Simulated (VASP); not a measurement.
Input of a VASP 6.6.1 run:

INCAR

```
  ALGO = Normal
  EDIFF = 1E-7
  ENCUT = 520
  GGA = PE
  ISIF = 2
  ISMEAR = 0
  IVDW = 12
  LASPH = T
  LCHARG = F
  LREAL = F
  LWAVE = F
  NBANDS = 42
  NELM = 60
  PREC = Accurate
  SIGMA = 0.1
```

File KPOINTS:

```
k-points
0
Gamma
  6 6 2
```

Contents of POSCAR:

```
TiC12
1.0
    4.2539479900      0.0000000000      0.0000000000
   -2.1269739900      3.6840270200      0.0000000000
    0.0000000000      0.0000000000      7.5904105200
Ti C
1 12
Direct
    0.0000000000      0.0000000000      0.0000000000
    0.0000000000      0.6666666700      0.7351651500
    0.6666666700      0.0000000000      0.7351651500
    0.3333333300      0.3333333300      0.7351651500
    0.6666666700      0.6666666700      0.7351651500
    0.3333333300      0.0000000000      0.7351651500
    0.0000000000      0.3333333300      0.7351651500
    0.0000000000      0.6666666700      0.2648348500
    0.6666666700      0.0000000000      0.2648348500
    0.3333333300      0.3333333300      0.2648348500
    0.6666666700      0.6666666700      0.2648348500
    0.3333333300      0.0000000000      0.2648348500
    0.0000000000      0.3333333300      0.2648348500
```

Potentials or basis: VASP PAW PBE potentials, release 64 (Ti_sv, C).

The run is started by

```bash
$ cat potpaw_PBE.64/Ti_sv/POTCAR potpaw_PBE.64/C/POTCAR > POTCAR
$ mpirun -np 1 vasp_std > vasp.out
```

Estimate the dispersion energy per atom.

-0.155 eV.

Estimate the largest force.

0.392 eV/Å.

Predict the pressure.

4.6 GPa.

Stress tensor (GPa, compression positive):
```
10.83  0.00  0.00
 0.00 10.83  0.00
 0.00  0.00 -7.83
```

Caveat: the k points lie up to 0.41 Å⁻¹ apart, too coarse for converged energies and pressures of a metal.

Time and hardware: the PBE+D3(BJ) single point behind this (13 atoms in its input) took 38 s of wall time on one MPI rank of Intel Xeon 6975P-C (Granite Rapids). The host was shared with other jobs, which can slow a run.
